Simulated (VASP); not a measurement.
# PrYSe3 (C2/m) in VASP: relaxation of cell and atoms with PBE

Aim: the relaxation of cell and atoms of PrYSe3 with PBE.

Program: VASP 6.6.1. These are calculated values, not measurements. Logs are shortened: lines on timing, memory, paths and dates and some standing lists are left out, and cuts for length are marked.

## Step 1: The cell of the first run

It takes space group C2/m (No. 12, monoclinic). Conventional cell: a = 7.129 Å, b = 8.614 Å, c = 5.358 Å, α = 90.00°, β = 105.78°, γ = 90.00°. Pr (site symmetry 2/m) has 2 Se at 2.40 Å within 3.2 Å. Within 3.5 Å of Y (site symmetry 2/m) lie 6 Se at 2.68 to 3.29 Å. Within 2.5 Å of Se (site symmetry 2/m) lie 2 Se at 1.90 Å. Se (site symmetry 2) has 1 Se at 1.90 Å and 1 Pr at 2.40 Å within 2.5 Å.

The cell was generated, and may not be a known phase.

## Step 2: Relaxation of cell and atoms, PBE

The input, INCAR:

```
SYSTEM = PrYSe3
ALGO = Normal
EDIFF = 1E-7
EDIFFG = -0.08
ENCUT = 500
GGA = PE
GGA_COMPAT = .False.
IBRION = 2
ISIF = 3
ISMEAR = 0
LASPH = .True.
LCHARG = .False.
LMAXMIX = 6
LREAL = .False.
LWAVE = .False.
NELM = 200
NELMIN = 4
NSW = 36
PREC = Accurate
SIGMA = 0.15
```

The input, KPOINTS:

```
k-points
0
Gamma
  2 2 3
  0 0 0
```

The input, POSCAR:

```
PrYSe3
1.0
    3.5646157900     -4.3068384400      0.0000000000
    3.5646157900      4.3068384400      0.0000000000
   -1.4565967000      0.0000000000      5.1560771700
Pr Y Se
1 1 3
Direct
    0.0000000000      0.0000000000      0.0000000000
    0.5000000000      0.5000000000      0.5000000000
    0.5000000000      0.5000000000      0.0000000000
    0.2791773900      0.7208226100      0.0000000000
    0.7208226100      0.2791773900      0.0000000000
```

Potentials or basis: VASP PAW PBE potentials, release 64 (Pr_3, Y_sv, Se), 4f in core.

Command:

```console
cat potpaw_PBE.64/Pr_3/POTCAR potpaw_PBE.64/Y_sv/POTCAR potpaw_PBE.64/Se/POTCAR > POTCAR
mpirun -np 1 vasp_std > vasp.out
```

OUTCAR:

```text
SYSTEM = PrYSe3
   EDIFF = 1E-7
   EDIFFG = -0.08
   ENCUT = 500
   GGA = PE
   IBRION = 2
   ISIF = 3
   ISMEAR = 0
   LASPH = .True.
   LREAL = .False.
   NELM = 200
   NELMIN = 4
   NSW = 36
   PREC = Accurate

 ion  position               nearest neighbor table
   1  0.000  0.000  0.000-   4 2.40   5 2.40   2 3.83   2 3.83
   2  0.500  0.500  0.500-   3 2.68   3 2.68   5 3.29   4 3.29   4 3.29   5 3.29   1 3.83   1 3.83

   3  0.500  0.500  0.000-   4 1.90   5 1.90   2 2.68   2 2.68
   4  0.279  0.721  0.000-   3 1.90   1 2.40   2 3.29   2 3.29
   5  0.721  0.279  0.000-   3 1.90   1 2.40   2 3.29   2 3.29

  LATTYP: Found a base centered monoclinic cell.
 ALAT       =     7.1292315800
 B/A-ratio  =     1.2082195372
 C/A-ratio  =     0.7515358685
 COS(beta)  =    -0.2718609853

  Lattice vectors:

 A1 = (   3.5646157900,  -4.3068384400,   0.0000000000)
 A2 = (   3.5646157900,   4.3068384400,   0.0000000000)
 A3 = (  -1.4565967000,   0.0000000000,   5.1560771700)

Analysis of symmetry for initial positions (statically):
=====================================================================
 Subroutine PRICEL returns:
 Original cell was already a primitive cell.

 Routine SETGRP: Setting up the symmetry group for a
 base centered monoclinic supercell.

 Subroutine GETGRP returns: Found  4 space group operations
 (whereof  4 operations were pure point group operations)
 out of a pool of  4 trial point group operations.

The static configuration has the point symmetry C_2h.

Analysis of symmetry for dynamics (positions and initial velocities):
=====================================================================
 Subroutine PRICEL returns:
 Original cell was already a primitive cell.

 Routine SETGRP: Setting up the symmetry group for a
 base centered monoclinic supercell.

 Subroutine GETGRP returns: Found  4 space group operations
 (whereof  4 operations were pure point group operations)
 out of a pool of  4 trial point group operations.

The dynamic configuration has the point symmetry C_2h.

 Subroutine INISYM returns: Found  4 space group operations
 (whereof  4 operations are pure point group operations),
 and found     1 'primitive' translations

----------------------------------------------------------------------------------------

                                     Primitive cell

  volume of cell :     158.3145

  direct lattice vectors                    reciprocal lattice vectors
     3.564615790 -4.306838440  0.000000000     0.140267571 -0.116094441  0.039625722
     3.564615790  4.306838440  0.000000000     0.140267571  0.116094441  0.039625722
    -1.456596700  0.000000000  5.156077170     0.000000000  0.000000000  0.193945895

  length of vectors
     5.590647823  5.590647823  5.357873247     0.186341377  0.186341377  0.193945895

  position of ions in fractional coordinates (direct lattice)
     0.000000000  0.000000000  0.000000000
     0.500000000  0.500000000  0.500000000
     0.500000000  0.500000000  0.000000000
     0.279177390  0.720822610  0.000000000
     0.720822610  0.279177390  0.000000000

  ion indices of the primitive-cell ions
   primitive index   ion index
                 1           1
                 2           2
                 3           3
                 4           4
                 5           5

----------------------------------------------------------------------------------------

 KPOINTS: k-points

Automatic generation of k-mesh.
 Grid dimensions read from file:
 generate k-points for:    2    2    3

 Generating k-lattice:

  Cartesian coordinates                     Fractional coordinates (reciprocal lattice)
     0.070133786 -0.058047220  0.019812861     0.500000000  0.000000000  0.000000000
     0.070133786  0.058047220  0.019812861     0.000000000  0.500000000  0.000000000
     0.000000000  0.000000000  0.064648632     0.000000000  0.000000000  0.333333333

  Length of vectors
     0.093170688  0.093170688  0.064648632

  Shift w.r.t. Gamma in fractional coordinates (k-lattice)
     0.000000000  0.000000000  0.000000000

 Subroutine IBZKPT returns following result:
 ===========================================

 Found      6 irreducible k-points:

 Following reciprocal coordinates:
            Coordinates               Weight
  0.000000  0.000000  0.000000      1.000000
  0.500000 -0.000000 -0.000000      2.000000
  0.500000  0.500000  0.000000      1.000000
  0.000000  0.000000  0.333333      2.000000
  0.500000 -0.000000  0.333333      4.000000
  0.500000  0.500000  0.333333      2.000000
   k-points           NKPTS =      6   k-points in BZ     NKDIM =      6   number of bands    NBANDS=     24
   number of dos      NEDOS =    301   number of ions     NIONS =      5
   total plane-waves  NPLWV =  70560
   dimension x,y,z NGX =    42 NGY =   42 NGZ =   40
   dimension x,y,z NGXF=    84 NGYF=   84 NGZF=   80
   ions per type =               1   1   3
   NGX,Y,Z   is equivalent  to a cutoff of  12.49, 12.49, 12.41 a.u.
   NGXF,Y,Z  is equivalent  to a cutoff of  24.98, 24.98, 24.82 a.u.
 SYSTEM =  PrYSe3
   PREC   = accura    normal or accurate (medium, high low for compatibility)
   ISTART =      0    job   : 0-new  1-cont  2-samecut
   ICHARG =      2    charge: 1-file 2-atom 10-const
   ISPIN  =      1    spin polarized calculation?
   LNONCOLLINEAR =      F non collinear calculations
   LSORBIT =      F    spin-orbit coupling
   LASPH  =      T    aspherical Exc in radial PAW
   ENCUT  =  500.0 eV  36.75 Ry    6.06 a.u.  10.19 10.19  9.77*2*pi/ulx,y,z
   NELM   =    200;   NELMIN=  4; NELMDL= -5     # of ELM steps
   EDIFF  = 0.1E-06   stopping-criterion for ELM
   LREAL  =      F    real-space projection
   EDIFFG = -.8E-01   stopping-criterion for IOM
   NSW    =     36    number of steps for IOM
   IBRION =      2    ionic relax: 0-MD 1-quasi-New 2-CG
   NFREE  =      1    steps in history (QN), initial steepest desc. (CG)
   ISIF   =      3    stress and relaxation
   ISYM   =      2    0-nonsym 1-usesym 2-fastsym
   POTIM  = 0.5000    time-step for ionic-motion
   TEBEG  =    0.0;   TEEND  =   0.0 temperature during run
   PSTRESS=    0.0 pullay stress
   NELECT =      40.0000    total number of electrons
   NUPDOWN=      -1.0000    fix difference up-down
   EMIN   =  10.00;   EMAX   =-10.00  energy-range for DOS
   EFERMI =   0.00;   METHOD = LEGACY
   ISMEAR =     0;   SIGMA  =   0.15  broadening in eV -4-tet -1-fermi 0-gaus
   EFERMI_NEDOS =   21; number of points for ismear=-14 and -15
   IALGO  =     38    algorithm
   IMIX   =      4    mixing-type and parameters
     AMIX     =   0.40;   BMIX     =  1.00
     AMIX_MAG =   1.60;   BMIX_MAG =  1.00
  volume/ion in A,a.u.               =      31.66       213.67
  Fermi-wavevector in a.u.,A,eV,Ry     =   1.034955  1.955780 14.573620  1.071131
  Thomas-Fermi vector in A             =   2.169275
   LORBIT       =      0    0 simple, 1 ext, 2 COOP (PROOUT), +10 PAW based schemes
   GGA     = PE    functional components
   LHFCALC =     F    Hartree Fock is set to
   AEXX    =    0.0000 exact exchange contribution
   IVDW    =     0    specifies the selected vdW correction
   LEPSILON=     F    determine dielectric tensor
   LRPA    =     F    only Hartree local field effects (RPA)
 conjugate gradient relaxation of ions
 non-spin polarized calculation
 Gauss-broadening in eV      SIGMA  =   0.15
  energy-cutoff  :      500.00
  volume of cell :      158.31
 maximum number of plane-waves:      4025
 NGX is ok and might be reduce to    42
   NGX = 21   NGY = 21   NGZ = 19

--------------------------------------- Ionic step        1  -------------------------------------------

 number of electron      40.0000001 magnetization

 Free energy of the ion-electron system (eV)
  ---------------------------------------------------
  ext. energy  EPLUGINS =         0.00000000
  ---------------------------------------------------
  free energy    TOTEN  =       -13.24773399 eV

  energy without entropy =      -13.19013418  energy(sigma->0) =      -13.21893409

------------------------ aborting loop because EDIFF is reached ----------------------------------------

  FORCE on cell =-STRESS in cart. coord.  units (eV):
  Direction    XX          YY          ZZ          XY          YZ          ZX
  --------------------------------------------------------------------------------------
  -------------------------------------------------------------------------------------
  Total        0.7191793     89.8608320      1.8197417      0.0000000      0.0000000     -1.4141775
  in kB        7.2782509    909.4112157     18.4161826      0.0000000      0.0000000    -14.3117850
  external PRESSURE =     311.7018830 kB  Pullay stress =       0.0000000 kB
[... 98 lines left out ...]
  FREE ENERGIE OF THE ION-ELECTRON SYSTEM (eV)
  ---------------------------------------------------
  free  energy   TOTEN  =       -21.2966333107 eV

  energy  without entropy=      -21.2082631993  energy(sigma->0) =      -21.25244825

 E-fermi :  -0.6301     XC(G=0):  -6.5818

 val. band max:       -0.6574440331   @ k =   0.5000  -0.0000   0.3333
 cond. band min:      -0.6146975610   @ k =   0.5000   0.5000   0.0000
 fundamental gap:      0.0427464722
 Fermi energy:        -0.6300639781

 k-point     1 :       0.0000    0.0000    0.0000
  band No.  band energies     occupation
      1     -44.7290      2.00000
      2     -37.9424      2.00000
      3     -24.8683      2.00000
      4     -24.6144      2.00000
      5     -24.5290      2.00000
      6     -20.0223      2.00000
[... 151 lines left out ...]
     23       0.8084      0.00000
     24       0.8960      0.00000

[... ionic steps 4 to 16 ...]

--------------------------------------- Ionic step       17  -------------------------------------------

 number of electron      40.0000002 magnetization

------------------------ aborting loop because EDIFF is reached ----------------------------------------

  FORCE on cell =-STRESS in cart. coord.  units (eV):
  Direction    XX          YY          ZZ          XY          YZ          ZX
  --------------------------------------------------------------------------------------
  -------------------------------------------------------------------------------------
  Total        0.0912053      0.0350502     -0.2203852      0.0000000      0.0000000      0.4645363
  in kB        0.7893604      0.3033511     -1.9073807      0.0000000      0.0000000      4.0204505
  external PRESSURE =      -0.2715564 kB  Pullay stress =       0.0000000 kB
[... 63 lines left out ...]
  energy  without entropy=      -23.9507339881  energy(sigma->0) =      -23.95296850

--------------------------------------- Ionic step       19  -------------------------------------------

 number of electron      40.0000005 magnetization

 Free energy of the ion-electron system (eV)
  ---------------------------------------------------
  ext. energy  EPLUGINS =         0.00000000
  ---------------------------------------------------
  free energy    TOTEN  =       -23.96195160 eV

  energy without entropy =      -23.95724647  energy(sigma->0) =      -23.95959903

 E-fermi :   1.8645     XC(G=0):  -8.0417

 val. band max:        1.6526091436   @ k =   0.0000   0.0000   0.3333
 cond. band min:       2.0691102685   @ k =   0.5000   0.5000   0.0000
 fundamental gap:      0.4165011249
 Fermi energy:         1.8645264428

 k-point     1 :       0.0000    0.0000    0.0000
  band No.  band energies     occupation
      1     -42.0353      2.00000
      2     -34.7328      2.00000
      3     -22.1923      2.00000
      4     -21.9848      2.00000
      5     -21.8934      2.00000
      6     -16.8605      2.00000
[... 183 lines left out ...]
  FREE ENERGIE OF THE ION-ELECTRON SYSTEM (eV)
  ---------------------------------------------------
  free  energy   TOTEN  =       -23.9619515980 eV

  energy  without entropy=      -23.9572464713  energy(sigma->0) =      -23.95959903

 reached required accuracy - stopping structural energy minimisation
```

Run time: 8.4 min. Hardware: 1 thread of AMD EPYC 7R13 (Zen 3), shared host; peak memory 0.26 GiB.

Results:

```yaml
Free_energy: -23.9620 eV
Relaxed_volume: 37.08 Å³/atom
Relaxed_cell: a = 6.563 Å, b = 6.563 Å, c = 5.419 Å, α = 97.88°, β = 97.88°, γ = 123.85°
Space_group_after_relaxing_to_0.1_Å: C2/m (No. 12)
Energy_gained_by_relaxing: 2142.8 meV/atom
Ionic_steps: 19
Pressure_after_relaxing: -0.2 GPa
Largest_force_after_relaxing: 0.016 eV/Å
Band_gap_on_the_k_mesh: zero (bands 20 and 21 overlap by 0.85 eV)
```

Forces in eV/Å, atoms in the order of the input:
```
Pr   0.000  0.000  0.000
Y    0.000  0.000  0.000
Se   0.000  0.000  0.000
Se   0.000 -0.016  0.000
Se   0.000  0.016  0.000
```

Stress tensor (GPa, compression positive):
```
-0.17  0.00  0.21
 0.00 -0.27  0.00
 0.21  0.00 -0.15
```

Step by step:
```tsv
step	energy change (eV)	largest force (eV/Å)	pressure (GPa)	volume (Å³)
1	0.0000	13.0094	31.17	158.31
2	-7.4839	1.3138	-4.64	302.80
3	-8.0489	1.2239	-4.53	286.96
4	-8.4765	1.0946	-4.38	274.27
5	-10.0301	0.4627	-1.55	215.75
6	-10.0291	0.5886	-1.08	213.08
7	-10.0320	0.5162	-1.35	214.59
8	-10.2236	0.3973	-1.11	204.83
9	-10.3693	0.3651	0.92	184.78
10	-10.3799	0.4781	-0.24	192.22
11	-10.4988	0.4839	0.09	187.99
12	-10.5882	0.3916	0.85	181.98
13	-10.5906	0.3519	1.13	180.31
14	-10.6610	0.3736	0.65	182.12
15	-10.6907	0.3867	0.16	184.60
16	-10.6912	0.3860	0.20	184.33
17	-10.7001	0.2732	-0.03	185.12
18	-10.7075	0.0533	-0.47	186.72
19	-10.7142	0.0156	-0.20	185.42
```

Final structure:
```cif
data_structure
_symmetry_space_group_name_H-M 'P 1'
_symmetry_Int_Tables_number 1
_cell_length_a 6.5629
_cell_length_b 6.5629
_cell_length_c 5.4187
_cell_angle_alpha 97.878
_cell_angle_beta 97.878
_cell_angle_gamma 123.853
_cell_volume 185.42
loop_
_atom_site_label
_atom_site_type_symbol
_atom_site_fract_x
_atom_site_fract_y
_atom_site_fract_z
_atom_site_occupancy
Pr1 Pr 0.00000 0.00000 0.00000 1
Y1 Y 0.50000 0.50000 0.50000 1
Se1 Se 0.50000 0.50000 0.00000 1
Se2 Se 0.24484 0.75516 0.00000 1
Se3 Se 0.75516 0.24484 0.00000 1
```

Caveat: the k points lie up to 0.60 Å⁻¹ apart in the final cell, too coarse for converged energies and pressures of a metal; the volume moved by over 15 % at a fixed basis, so the end points are rough; spin-orbit coupling is left out, which moves the levels of the heavy elements; the 4f electrons are frozen in the core, so they carry no moment and show no levels; the run has no spin polarisation.

The gap in the log of VASP goes by the Fermi energy; the results here count the filled bands.